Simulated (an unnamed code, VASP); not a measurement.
# One calculation of Ti, two programs

```
Ti
1.0
     2.92064    0.00000    0.00000
    -1.46032    2.52935    0.00000
     0.00000    0.00000    9.41467
Ti
4
Direct
  0.00000 0.00000 0.00000
  0.00000 0.00000 0.50000
  0.33333 0.66667 0.75000
  0.66667 0.33333 0.25000
```

Alike in both runs: functional r2SCAN; k mesh 6 × 6 × 2; occupations gaussian, width 0.1 eV; no spin polarisation.

The unnamed code relaxed the structure, and its values are those at the end. VASP's run is a single point on that final structure, the one shown.

|  | VASP | unnamed code |
| --- | --- | --- |
| version | VASP 6.6.1 | unnamed code |
| potentials or method | VASP PAW PBE potentials, release 64 (Ti_sv) | scalar-relativistic, plane waves, PAW |
| plane-wave cutoff (eV) | 520 | 500 |
| valence electrons in the cell | 48 | 48 |

```tsv
	VASP	unnamed code	unnamed code less VASP
gap on the k mesh at the Fermi level (eV)	none	none	-
pressure (GPa)	0.4	0.0	-0.38
```

VASP's potentials were made for PBE, not for r2SCAN. A gap of «none» marks a metal or a gap that the smearing closes. The functional is the same, so the differences come from potentials, cutoffs and numerics.

The k mesh is coarse, so the values compare programs but aren't converged.
